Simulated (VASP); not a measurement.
# CdO (Fm-3m) in VASP: settings compared

Aim: see how the results for CdO move with the level of theory and the settings. Levels: revPBE+D4, PBE, PBE+D3(BJ). Tasks: single point.

Everything below comes from runs of VASP 6.6.1. Logs are shortened: lines on timing, memory, paths and dates and some standing lists are left out, and cuts for length are marked.

## 1. The cell of the first run

It takes space group Fm-3m (No. 225, cubic). Conventional cell: a = 4.730 Å, b = 4.730 Å, c = 4.730 Å, α = 90.00°, β = 90.00°, γ = 90.00°. Cd (site symmetry m-3m) has 6 O at 2.37 Å within 3.1 Å. Within 3.1 Å of O (site symmetry m-3m) lie 6 Cd at 2.37 Å.

## 2. Single point, revPBE+D4

Input file INCAR:

```
SYSTEM = CdO
ALGO = Normal ; EDIFF = 1E-6
ENCUT = 600 ; GGA = RE
GGA_COMPAT = .FALSE. ; ISIF = 2
ISMEAR = -1 ; IVDW = 13
LASPH = .TRUE. ; LCHARG = .TRUE.
LELF = .TRUE. ; LREAL = .FALSE.
LVHAR = .TRUE. ; LWAVE = .FALSE.
NBANDS = 16 ; NELM = 120
PREC = Accurate ; SIGMA = 0.05
```

Input file KPOINTS:

```
k-points
0
G
  10 10 10
  0 0 0
```

Input file POSCAR:

```
CdO
1.0
    0.0000000000      2.3650600561      2.3650600561
    2.3650600561      0.0000000000      2.3650600561
    2.3650600561      2.3650600561      0.0000000000
Cd O
1 1
Direct
    0.0000000000      0.0000000000      0.0000000000
    0.5000000000      0.5000000000      0.5000000000
```

Potentials or basis: VASP PAW PBE potentials, release 64 (Cd, O).

Launch:

```console
$ cat potpaw_PBE.64/Cd/POTCAR potpaw_PBE.64/O/POTCAR > POTCAR
$ mpirun -np 1 vasp_std > vasp.out
```

OUTCAR:

```text
SYSTEM = CdO
   EDIFF = 1E-6
   ENCUT = 600
   GGA = RE
   ISIF = 2
   ISMEAR = -1
   IVDW = 13
   LASPH = .TRUE.
   LREAL = .FALSE.
   NELM = 120
   PREC = Accurate

 ion  position               nearest neighbor table
   1  0.000  0.000  0.000-   2 2.37   2 2.37   2 2.37   2 2.37   2 2.37   2 2.37
   2  0.500  0.500  0.500-   1 2.37   1 2.37   1 2.37   1 2.37   1 2.37   1 2.37

  LATTYP: Found a face centered cubic cell.
 ALAT       =     4.7301201122

  Lattice vectors:

 A1 = (   0.0000000000,   2.3650600561,   2.3650600561)
 A2 = (   2.3650600561,   0.0000000000,   2.3650600561)
 A3 = (   2.3650600561,   2.3650600561,   0.0000000000)

Analysis of symmetry for initial positions (statically):
=====================================================================
 Subroutine PRICEL returns:
 Original cell was already a primitive cell.

 Routine SETGRP: Setting up the symmetry group for a
 face centered cubic supercell.

 Subroutine GETGRP returns: Found 48 space group operations
 (whereof 48 operations were pure point group operations)
 out of a pool of 48 trial point group operations.

The static configuration has the point symmetry O_h .

Analysis of symmetry for dynamics (positions and initial velocities):
=====================================================================
 Subroutine PRICEL returns:
 Original cell was already a primitive cell.

 Routine SETGRP: Setting up the symmetry group for a
 face centered cubic supercell.

 Subroutine GETGRP returns: Found 48 space group operations
 (whereof 48 operations were pure point group operations)
 out of a pool of 48 trial point group operations.

The dynamic configuration has the point symmetry O_h .

 Subroutine INISYM returns: Found 48 space group operations
 (whereof 48 operations are pure point group operations),
 and found     1 'primitive' translations

----------------------------------------------------------------------------------------

                                     Primitive cell

  volume of cell :      26.4580

  direct lattice vectors                    reciprocal lattice vectors
     0.000000000  2.365060056  2.365060056    -0.211411122  0.211411122  0.211411122
     2.365060056  0.000000000  2.365060056     0.211411122 -0.211411122  0.211411122
     2.365060056  2.365060056  0.000000000     0.211411122  0.211411122 -0.211411122

  length of vectors
     3.344700007  3.344700007  3.344700007     0.366174805  0.366174805  0.366174805

  position of ions in fractional coordinates (direct lattice)
     0.000000000  0.000000000  0.000000000
     0.500000000  0.500000000  0.500000000

  ion indices of the primitive-cell ions
   primitive index   ion index
                 1           1
                 2           2

----------------------------------------------------------------------------------------

 KPOINTS: k-points

Automatic generation of k-mesh.
 Grid dimensions read from file:
 generate k-points for:   10   10   10

 Generating k-lattice:

  Cartesian coordinates                     Fractional coordinates (reciprocal lattice)
    -0.021141112  0.021141112  0.021141112     0.100000000  0.000000000  0.000000000
     0.021141112 -0.021141112  0.021141112     0.000000000  0.100000000  0.000000000
     0.021141112  0.021141112 -0.021141112     0.000000000  0.000000000  0.100000000

  Length of vectors
     0.036617480  0.036617480  0.036617480

  Shift w.r.t. Gamma in fractional coordinates (k-lattice)
     0.000000000  0.000000000  0.000000000

 Subroutine IBZKPT returns following result:
 ===========================================

 Found     47 irreducible k-points:

 Following reciprocal coordinates:
            Coordinates               Weight
  0.000000  0.000000  0.000000      1.000000
  0.100000  0.000000  0.000000      8.000000
  0.200000  0.000000  0.000000      8.000000
  0.300000  0.000000  0.000000      8.000000
  0.400000  0.000000  0.000000      8.000000
  0.500000  0.000000  0.000000      4.000000
[... 16 lines left out ...]
  0.300000  0.300000  0.000000      6.000000
  0.400000  0.300000  0.000000     24.000000
 [... further k-points ...]
   k-points           NKPTS =     47   k-points in BZ     NKDIM =     47   number of bands    NBANDS=     16
   number of dos      NEDOS =    301   number of ions     NIONS =      2
   total plane-waves  NPLWV =  21952
   dimension x,y,z NGX =    28 NGY =   28 NGZ =   28
   dimension x,y,z NGXF=    56 NGYF=   56 NGZF=   56
   ions per type =               1   1
   NGX,Y,Z   is equivalent  to a cutoff of  13.92, 13.92, 13.92 a.u.
   NGXF,Y,Z  is equivalent  to a cutoff of  27.83, 27.83, 27.83 a.u.
 SYSTEM =  CdO
   PREC   = accura    normal or accurate (medium, high low for compatibility)
   ISTART =      0    job   : 0-new  1-cont  2-samecut
   ICHARG =      2    charge: 1-file 2-atom 10-const
   ISPIN  =      1    spin polarized calculation?
   LNONCOLLINEAR =      F non collinear calculations
   LSORBIT =      F    spin-orbit coupling
   LASPH  =      T    aspherical Exc in radial PAW
   ENCUT  =  600.0 eV  44.10 Ry    6.64 a.u.   6.68  6.68  6.68*2*pi/ulx,y,z
   NELM   =    120;   NELMIN=  2; NELMDL= -5     # of ELM steps
   EDIFF  = 0.1E-05   stopping-criterion for ELM
   LREAL  =      F    real-space projection
   EDIFFG = 0.1E-04   stopping-criterion for IOM
   NSW    =      0    number of steps for IOM
   IBRION =     -1    ionic relax: 0-MD 1-quasi-New 2-CG
   NFREE  =      0    steps in history (QN), initial steepest desc. (CG)
   ISIF   =      2    stress and relaxation
   ISYM   =      2    0-nonsym 1-usesym 2-fastsym
   POTIM  = 0.5000    time-step for ionic-motion
   TEBEG  =    0.0;   TEEND  =   0.0 temperature during run
   PSTRESS=    0.0 pullay stress
   NELECT =      18.0000    total number of electrons
   NUPDOWN=      -1.0000    fix difference up-down
   EMIN   =  10.00;   EMAX   =-10.00  energy-range for DOS
   EFERMI =   0.00;   METHOD = LEGACY
   ISMEAR =    -1;   SIGMA  =   0.05  broadening in eV -4-tet -1-fermi 0-gaus
   EFERMI_NEDOS =   21; number of points for ismear=-14 and -15
   IALGO  =     38    algorithm
   IMIX   =      4    mixing-type and parameters
     AMIX     =   0.40;   BMIX     =  1.00
     AMIX_MAG =   1.60;   BMIX_MAG =  1.00
  volume/ion in A,a.u.               =      13.23        89.27
  Fermi-wavevector in a.u.,A,eV,Ry     =   1.439838  2.720898 28.206675  2.073132
  Thomas-Fermi vector in A             =   2.558649
   LORBIT       =      0    0 simple, 1 ext, 2 COOP (PROOUT), +10 PAW based schemes
   GGA     = RE    functional components
   LHFCALC =     F    Hartree Fock is set to
   AEXX    =    0.0000 exact exchange contribution
   IVDW    =    13    specifies the selected vdW correction
   LEPSILON=     F    determine dielectric tensor
   LRPA    =     F    only Hartree local field effects (RPA)
 non-spin polarized calculation
  energy-cutoff  :      600.00
  volume of cell :       26.46
 maximum number of plane-waves:       903
   NGX = 13   NGY = 13   NGZ = 13

 number of electron      17.9999998 magnetization

 Free energy of the ion-electron system (eV)
  ---------------------------------------------------
  ext. energy  EPLUGINS =         0.00000000
  ---------------------------------------------------
  free energy    TOTEN  =        -7.01632664 eV

  energy without entropy =       -7.01578250  energy(sigma->0) =       -7.01605457

 E-fermi :   2.1338     XC(G=0): -11.4398

 val. band max:        1.9654216006   @ k =   0.5000   0.0000   0.0000
 cond. band min:       2.5857925587   @ k =   0.1000   0.0000   0.0000
 fundamental gap:      0.6203709581
 Fermi energy:         2.1338035361

 k-point     1 :       0.0000    0.0000    0.0000
  band No.  band energies     occupation
      1     -15.3108      2.00000
      2      -4.7251      2.00000
      3      -4.7251      2.00000
      4      -4.7251      2.00000
      5      -4.4308      2.00000
      6      -4.4308      2.00000
[... 8 lines left out ...]
     15      19.9762      0.00000
     16      19.9763      0.00000

 k-point     2 :       0.1000    0.0000    0.0000
  band No.  band energies     occupation
      1     -15.2460      2.00000
      2      -4.7616      2.00000
      3      -4.7086      2.00000
      4      -4.7086      2.00000
      5      -4.4930      2.00000
      6      -4.4930      2.00000
[... 8 lines left out ...]
     15      20.2889      0.00000
     16      20.2889      0.00000

 k-point     3 :       0.2000    0.0000    0.0000
  band No.  band energies     occupation
      1     -15.0707      2.00000
      2      -4.8995      2.00000
      3      -4.8098      2.00000
      4      -4.8098      2.00000
      5      -4.4928      2.00000
      6      -4.4928      2.00000
[... 8 lines left out ...]
     15      20.9340      0.00000
     16      20.9340      0.00000

 k-point     4 :       0.3000    0.0000    0.0000
  band No.  band energies     occupation
      1     -14.8418      2.00000
      2      -5.1656      2.00000
      3      -5.0317      2.00000
      4      -5.0317      2.00000
      5      -4.3656      2.00000
      6      -4.3656      2.00000
[... 8 lines left out ...]
     15      21.8868      0.00000
     16      21.8868      0.00000

 k-point     5 :       0.4000    0.0000    0.0000
  band No.  band energies     occupation
      1     -14.6451      2.00000
      2      -5.4561      2.00000
      3      -5.2058      2.00000
      4      -5.2058      2.00000
      5      -4.2481      2.00000
      6      -4.2481      2.00000
[... 8 lines left out ...]
     15      23.0552      0.00000
     16      23.0552      0.00000

 k-point     6 :       0.5000    0.0000    0.0000
  band No.  band energies     occupation
      1     -14.5668      2.00000
      2      -5.5824      2.00000
      3      -5.2698      2.00000
      4      -5.2698      2.00000
      5      -4.2018      2.00000
      6      -4.2018      2.00000
[... 8 lines left out ...]
     15      23.0816      0.00000
     16      23.8395      0.00000

 k-point     7 :       0.1000    0.1000    0.0000
  band No.  band energies     occupation
      1     -15.2269      2.00000
      2      -4.7671      2.00000
      3      -4.6893      2.00000
      4      -4.6893      2.00000
      5      -4.6314      2.00000
      6      -4.4071      2.00000
[... 8 lines left out ...]
     15      20.5780      0.00000
     16      22.0672      0.00000

 k-point     8 :       0.2000    0.1000    0.0000
  band No.  band energies     occupation
      1     -15.0958      2.00000
      2      -4.8681      2.00000
      3      -4.8293      2.00000
      4      -4.6901      2.00000
      5      -4.6037      2.00000
      6      -4.3974      2.00000
[... 8 lines left out ...]
     15      21.0004      0.00000
     16      22.8313      0.00000

 k-point     9 :       0.3000    0.1000    0.0000
  band No.  band energies     occupation
      1     -14.8946      2.00000
      2      -5.1082      2.00000
      3      -4.9709      2.00000
      4      -4.8447      2.00000
      5      -4.4825      2.00000
      6      -4.3136      2.00000
[... 8 lines left out ...]
     15      21.2494      0.00000
     16      23.3184      0.00000
[... 172 lines left out ...]
 k-point    19 :       0.5000    0.2000    0.0000
  band No.  band energies     occupation
      1     -14.6167      2.00000
      2      -5.2259      2.00000
      3      -5.0158      2.00000
      4      -4.9588      2.00000
      5      -4.2820      2.00000
      6      -4.1641      2.00000
[... 8 lines left out ...]
     15      23.8927      0.00000
     16      24.0825      0.00000

 k-point    20 :      -0.4000    0.2000    0.0000
  band No.  band energies     occupation
      1     -14.5877      2.00000
      2      -5.3161      2.00000
      3      -5.0863      2.00000
      4      -4.9585      2.00000
      5      -4.2334      2.00000
      6      -4.1898      2.00000
[... 8 lines left out ...]
     15      22.5372      0.00000
     16      23.1097      0.00000

 k-point    21 :      -0.3000    0.2000    0.0000
  band No.  band energies     occupation
      1     -14.6605      2.00000
      2      -5.2869      2.00000
      3      -5.1171      2.00000
      4      -4.9191      2.00000
      5      -4.3585      2.00000
      6      -4.1494      2.00000
[... 8 lines left out ...]
     15      21.5585      0.00000
     16      22.3548      0.00000

 k-point    22 :      -0.2000    0.2000    0.0000
  band No.  band energies     occupation
      1     -14.8044      2.00000
      2      -5.1454      2.00000
      3      -5.0534      2.00000
      4      -4.9032      2.00000
      5      -4.4821      2.00000
      6      -4.1962      2.00000
[... 8 lines left out ...]
     15      21.3406      0.00000
     16      22.5834      0.00000

 k-point    23 :       0.3000    0.3000    0.0000
  band No.  band energies     occupation
      1     -14.8349      2.00000
      2      -5.0089      2.00000
      3      -4.9310      2.00000
      4      -4.3828      2.00000
      5      -4.3828      2.00000
      6      -4.2668      2.00000
[... 8 lines left out ...]
     15      25.8566      0.00000
     16      26.2417      0.00000

 k-point    24 :       0.4000    0.3000    0.0000
  band No.  band energies     occupation
      1     -14.7469      2.00000
      2      -5.0585      2.00000
      3      -4.7642      2.00000
      4      -4.4409      2.00000
      5      -4.2817      2.00000
      6      -4.1639      2.00000
[... 8 lines left out ...]
     15      25.4555      0.00000
     16      26.1004      0.00000

 [... further k-points ...]

------------------------ aborting loop because EDIFF is reached ----------------------------------------

  DFT-D4 for vdW energy calculation

  Edisp (eV):   -1.15874

  FORCE on cell =-STRESS in cart. coord.  units (eV):
  Direction    XX          YY          ZZ          XY          YZ          ZX
  --------------------------------------------------------------------------------------
  -------------------------------------------------------------------------------------
  Total       0.17536     0.17536     0.17536    -0.00000     0.00000    -0.00000
  in kB      10.61889    10.61889    10.61889    -0.00000     0.00000    -0.00000
  external pressure =       10.62 kB  Pullay stress =        0.00 kB

 VOLUME and BASIS-vectors are now :
 -----------------------------------------------------------------------------
  energy-cutoff  :      600.00
  volume of cell :       26.46
      direct lattice vectors                 reciprocal lattice vectors
     0.000000000  2.365060056  2.365060056    -0.211411122  0.211411122  0.211411122
     2.365060056  0.000000000  2.365060056     0.211411122 -0.211411122  0.211411122
     2.365060056  2.365060056  0.000000000     0.211411122  0.211411122 -0.211411122

 POSITION                                       TOTAL-FORCE (eV/Angst)
 -----------------------------------------------------------------------------------
      0.00000      0.00000      0.00000         0.000000      0.000000      0.000000
      2.36506      2.36506      2.36506        -0.000000     -0.000000     -0.000000
 -----------------------------------------------------------------------------------
    total drift:                                0.000000      0.000000      0.000000

  FREE ENERGIE OF THE ION-ELECTRON SYSTEM (eV)
  ---------------------------------------------------
  free  energy   TOTEN  =        -8.1750618238 eV

  energy  without entropy=       -8.1745176844  energy(sigma->0) =       -8.17478975
```

Run time: 22 s. Hardware: 1 thread of AMD EPYC 9R14 (Zen 4), shared host; peak memory 0.14 GiB.

What came out:

- Free energy: -8.1751 eV
- Pressure: 1.1 GPa
- Band gap on the k mesh: zero (bands 9 and 10 overlap by 0.41 eV)
- Dispersion energy per atom: -0.579 eV

Levels at points of the mesh, in eV from the Fermi level:
| k point | band 5 | band 6 | band 7 | band 8 | band 9 | band 10 | band 11 | band 12 | band 13 | band 14 |
| --- | --- | --- | --- | --- | --- | --- | --- | --- | --- | --- |
| (0.00, 0.00, 0.00) | -6.56 | -6.56 | -1.41 | -1.41 | -1.41 | -0.58 | 14.87 | 16.78 | 16.78 | 16.78 |
| (0.50, 0.00, 0.00) | -6.34 | -6.34 | -3.92 | -0.17 | -0.17 | 4.34 | 7.07 | 11.77 | 11.77 | 17.46 |
| (0.50, 0.50, 0.00) | -6.21 | -5.92 | -4.32 | -2.36 | -2.36 | 3.72 | 8.38 | 11.03 | 13.12 | 13.12 |

Caveat: semilocal functionals underestimate gaps, so a narrow gap can read as zero; the PAW data sets were made with another functional, which shifts forces and pressure a little.

## 3. Single point, PBE

This run uses another cell than the first one, of 12.97 Å³/atom.

Input file INCAR:

```
SYSTEM = CdO
ALGO     = Normal         ! electronic algorithm
EDIFF    = 1E-6           ! SCF threshold, eV
ENCUT    = 600            ! plane-wave cutoff, eV
GGA      = PE             ! functional
GGA_COMPAT= .FALSE.      
ISIF     = 2              ! what is computed and relaxed
ISMEAR   = -1             ! smearing method
LASPH    = .TRUE.         ! aspherical terms in the spheres
LCHARG   = .TRUE.         ! write CHGCAR
LELF     = .TRUE.         ! ELF
LREAL    = .FALSE.        ! projectors in reciprocal space
LVHAR    = .TRUE.       
LWAVE    = .FALSE.        ! write WAVECAR
NBANDS   = 16             ! bands
NELM     = 120            ! most SCF steps
PREC     = Accurate       ! precision mode
SIGMA    = 0.05           ! smearing width, eV
```

Input file KPOINTS:

```
k-points
0
G
  6 6 6
  0 0 0
```

Input file POSCAR:

```
CdO
1.0
    0.0000000000      2.3495000000      2.3495000000
    2.3495000000      0.0000000000      2.3495000000
    2.3495000000      2.3495000000      0.0000000000
Cd O
1 1
Direct
    0.0000000000      0.0000000000      0.0000000000
    0.5000000000      0.5000000000      0.5000000000
```

Potentials or basis: VASP PAW PBE potentials, release 64 (Cd, O).

Launch:

```console
$ cat potpaw_PBE.64/Cd/POTCAR potpaw_PBE.64/O/POTCAR > POTCAR
$ mpirun -np 1 vasp_std > vasp.out
```

It took 13 s on 1 thread of AMD EPYC 7R43 (Zen 3), shared host; peak memory 0.12 GiB.

The run converged. Its results:

| Item | Value |
| --- | --- |
| Free energy | -7.6992 eV |
| Pressure | 7.4 GPa |
| Band gap on the k mesh | zero (bands 9 and 10 overlap by 0.42 eV) |

Levels at points of the mesh, in eV from the Fermi level:
| k point | band 5 | band 6 | band 7 | band 8 | band 9 | band 10 | band 11 | band 12 | band 13 | band 14 |
| --- | --- | --- | --- | --- | --- | --- | --- | --- | --- | --- |
| (0.00, 0.00, 0.00) | -6.52 | -6.52 | -1.45 | -1.45 | -1.45 | -0.55 | 14.87 | 16.91 | 16.91 | 16.91 |
| (0.50, 0.00, 0.00) | -6.27 | -6.27 | -3.93 | -0.12 | -0.12 | 4.33 | 7.19 | 11.84 | 11.84 | 17.64 |
| (0.50, 0.50, 0.00) | -6.13 | -5.82 | -4.45 | -2.43 | -2.43 | 3.77 | 8.44 | 11.10 | 13.24 | 13.24 |

Caveat: the k points lie up to 0.39 Å⁻¹ apart; semilocal functionals underestimate gaps, so a narrow gap can read as zero.

[end of part 1 of 2]
